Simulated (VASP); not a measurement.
The system is ZnS.

```
Zn S
1.0
     3.80545    0.00000    0.00000
    -1.90273    3.29562    0.00000
     0.00000    0.00000    6.24399
Zn S
2 2
Direct
  0.33333 0.66667 0.00034
  0.66667 0.33333 0.50034
  0.33333 0.66667 0.37466
  0.66667 0.33333 0.87466
```

Base run:

* Program: VASP 6.6.1
* Functional: HSE06
* Potentials or basis: VASP PAW PBE potentials, release 64 (Zn, S)
* Cutoff: 520 eV
* k mesh: 6 × 6 × 4
* Occupations: gaussian, width 0.01 eV
* Spin: no spin polarisation

Its results: band gap on the k mesh 3.43 eV; pressure 1.6 GPa.

Q: The run is repeated on the same cell with these changes: functional from HSE06 to PBE0. What comes out?

A: Band gap on the k mesh 4.12 eV; pressure 1.4 GPa.

Caveats: the PAW data sets were made with another functional, which shifts forces and pressure a little.

Wall time of the runs with 4 atoms in the input: PBE0 single point, 41 min; HSE06 single point, 42 min. They ran on 4 MPI ranks of AMD EPYC 9R45 (Zen 5). The times give a sense of scale, and aren't a controlled comparison. The hosts were shared with other jobs.
